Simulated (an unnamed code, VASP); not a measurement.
## One calculation of CaB6, two programs

```xyz
7
Lattice="5.0442 0.0000 0.0000 -2.5221 4.3684 0.0000 0.0000 0.0000 4.5589" Properties=species:S:1:pos:R:3 pbc="T T T"
Ca    0.0000    0.0000    2.2795
B     1.6883    0.0000    0.0000
B    -0.8442    1.4621    0.0000
B     1.6780    2.9063    0.0000
B     3.3559    0.0000    0.0000
B    -1.6780    2.9063    0.0000
B     0.8442    1.4621    0.0000
```

Alike in both runs: functional PBE; k mesh 4 × 4 × 4; occupations gaussian, width 0.2 eV; no spin polarisation.

The unnamed code relaxed the structure, and its values are those at the end. VASP's run is a single point on that final structure, the one shown.

```csv
,VASP,unnamed code
version,VASP 6.6.1,unnamed code
potentials or method,"VASP PAW PBE potentials, release 64 (Ca_sv, B)","scalar-relativistic, plane waves, PAW"
plane-wave cutoff (eV),500,420
valence electrons in the cell,28,28
```

```tsv
	VASP	unnamed code	unnamed code less VASP
gap on the k mesh at the Fermi level (eV)	none	none	-
pressure (GPa)	0.5	0.4	-0.08
```

A gap of «none» marks a metal or a gap that the smearing closes. With one functional, cell and mesh, what is left measures potentials, basis and numerics.

How long it took:

|  | unnamed code | VASP |
| --- | --- | --- |
| wall time | 7.1 s | not given |
| run on | 1 thread | 1 core |
| processor | Intel Xeon at 2.3 GHz | Intel Xeon 8259CL |
| launch command | `dft run input.yaml --threads 1 --pin off --max-ram 2560MiB --backend cpu --events-out ev --progress --plain --runs-dir out` | `mpirun -np 1 vasp_std > vasp.out` |

Each run was timed once on a shared host, so it is rough. The unnamed code's time covers its whole relaxation, of 7 steps. The unnamed code was a development build. These times show the scale of the cost.
